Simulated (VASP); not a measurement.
A run of VASP 6.6.1:

INCAR

```
  PREC = Accurate
  ENCUT = 600
  EDIFF = 1E-6
  ISMEAR = 0
  SIGMA = 0.05
  LREAL = False
  LASPH = True
  NELM = 100
  ALGO = Normal
  ISIF = 3
  LWAVE = False
  LCHARG = False
  GGA = PE
  IBRION = 2
  NSW = 80
  EDIFFG = -0.03
```

The input KPOINTS:

```
regular mesh
0
Gamma
  6 6 2
```

File POSCAR:

```
CdTe
1.0
    4.6246684451      0.0000000000      0.0000000000
   -2.3123342226      4.0050803575      0.0000000000
    0.0000000000      0.0000000000     10.4999760000
Cd Te
3 3
Direct
    0.0000000000      0.4936270000      0.6666666700
    0.5063730000      0.5063730000      0.0000000000
    0.4936270000      0.0000000000      0.3333333300
    0.0000000000      0.4971230000      0.1666666700
    0.5028770000      0.5028770000      0.5000000000
    0.4971230000      0.0000000000      0.8333333300
```

Potentials or basis: VASP PAW PBE potentials, release 64 (Cd, Te).

The run is started by

```sh
$ cat potpaw_PBE.64/Cd/POTCAR potpaw_PBE.64/Te/POTCAR > POTCAR
$ mpirun -np 1 vasp_std > vasp.out
```

Hardware: 1 thread of Intel(R) Xeon(R) Platinum 8488C (Sapphire Rapids) (shared host).

Estimate the wall time of this run.

It took 90 s on 1 thread of Intel(R) Xeon(R) Platinum 8488C (Sapphire Rapids) (shared host), peak memory 0.38 GiB. Counts: scf iterations 15, k points 14, ion steps 1.
